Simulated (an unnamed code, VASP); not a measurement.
# Two plane-wave programs on InSb

```
In Sb
1.0
     4.23601    0.00000    0.00000
     0.00000    4.23601    0.00000
     0.00000    0.00000    3.80765
In Sb
1 1
Direct
  0.00000 0.00000 0.00000
  0.50000 0.50000 0.50000
```

Change from the starting cell: strain +0.1125 x Voigt [1, 1, 0, 0, 0, 0], atoms carried along.

Alike in both runs: task single point; functional PBEsol; k mesh 12 × 12 × 12; occupations gaussian, width 0.15 eV; no spin polarisation.

|  | VASP | unnamed code |
| --- | --- | --- |
| version | VASP 6.6.1 | unnamed code |
| potentials or method | VASP PAW PBE potentials, release 64 (In_d, Sb) | scalar-relativistic, plane waves, PAW |
| plane-wave cutoff (eV) | 520 | 420 |
| valence electrons in the cell | 18 | 28 |

The unnamed code gave:

| Quantity | Value |
| --- | --- |
| gap on the k mesh at the Fermi level (eV) | none |
| pressure (GPa) | -7.6 |
| traceless stress, the component that is largest in VASP (GPa) | -0.87 |

What did VASP give for the same quantities?

gap on the k mesh at the Fermi level (eV): none; pressure (GPa): -7.6; traceless stress, the component that is largest in VASP (GPa): -0.88.

VASP's potentials were made for PBE, not for PBEsol. A gap of «none» marks a metal or a gap that the smearing closes. VASP's potentials hold 18 valence electrons a cell and the unnamed code's 28, so a difference there can come from the potentials and not from the codes.

Neither program's run includes spin-orbit coupling.
